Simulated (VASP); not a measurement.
Runs of VASP 6.6.1 on Cr. The structure is that of space group Im-3m (No. 229), or close to it. The cells are those of the table. 

```csv
task,cell,k mesh,cutoff (eV),gap on the mesh (eV),pressure (GPa),relaxed volume (Å³/atom)
relaxation of cell and atoms,"relaxed from a = 2.438 Å, angles 109.5°, 1 atom",20 × 20 × 20,600,none,-0.1,11.12
single point,"a = 2.438 Å, angles 109.5°, 1 atom",10 × 10 × 10,520,none,-0.4,-
relaxation of cell and atoms,"relaxed from a = 2.527 Å, angles 109.5°, 1 atom",10 × 10 × 10,600,none,-0.4,11.15
single point,"a = 2.437 Å, angles 109.5°, 1 atom",20 × 20 × 20,520,none,(a),-
```

Alike in all rows: level PBEsol; potentials or basis VASP PAW PBE potentials, release 64 (Cr_pv); no spin polarisation; smearing gaussian 0.1 eV.

Question: Estimate the missing entries.

Answer: (a) -0.7.

Caveats: the PAW data sets were made with another functional, which shifts forces and pressure a little; the run has no spin polarisation.

A gap of «none» marks levels without a gap at the run's occupations.

Wall-clock times: PBEsol single point (2 runs), 4.6 to 19 s each on one MPI rank of Intel Xeon Platinum 8375C (Ice Lake); PBEsol cell relaxation (2 runs), 8.2 to 31 s each on one MPI rank of Intel Xeon 6975P-C (Granite Rapids). Each time covers all that its run computed. The hosts were shared with other jobs.
